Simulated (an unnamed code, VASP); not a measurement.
**Ag in VASP and in the unnamed code**

```
CELL_PARAMETERS angstrom
0.00000 2.00097 2.00097
2.00097 0.00000 2.00097
2.00097 2.00097 0.00000
ATOMIC_POSITIONS crystal
Ag 0.00000 0.00000 0.00000
```

Alike in both runs: functional LDA; k mesh 16 × 16 × 16; occupations fermi-dirac, width 0.05 eV; no spin polarisation.

The unnamed code relaxed the structure, and its values are those at the end. VASP's run is a single point on that final structure, the one shown.

|  | VASP | unnamed code |
| --- | --- | --- |
| version | VASP 6.6.1 | unnamed code |
| potentials or method | VASP PAW LDA potentials, release 64 (Ag), cutoff 500 eV | plane-wave PAW DFT |
| valence electrons in the cell | 11 | 19 |

The unnamed code gave:

* pressure (GPa): 0.0

Problem. What did VASP give for the same quantities?

Solution. Pressure (GPa): 0.1.

LDA's correlation is that of Perdew and Zunger in VASP and of Perdew and Wang (1992) in the unnamed code. VASP's potentials hold 11 valence electrons a cell and the unnamed code's 19, so a difference there can come from the potentials and not from the codes.

Time and hardware:

|  | VASP | unnamed code |
| --- | --- | --- |
| wall time | not given | 3.2 s |
| run on | 1 core | 2 threads |
| processor | Intel Xeon 8259CL | AMD EPYC 7R13 (Zen 3) |
| launch command | `mpirun -np 1 vasp_std > vasp.out` | `dft run input.yaml --threads 2 --pin off --max-ram 30146MiB --backend cpu --events-out ev --progress --plain --runs-dir out` |

Each run was timed once on a shared host, so it is rough. The unnamed code's time covers its whole relaxation, of 5 steps. The unnamed code was a development build.
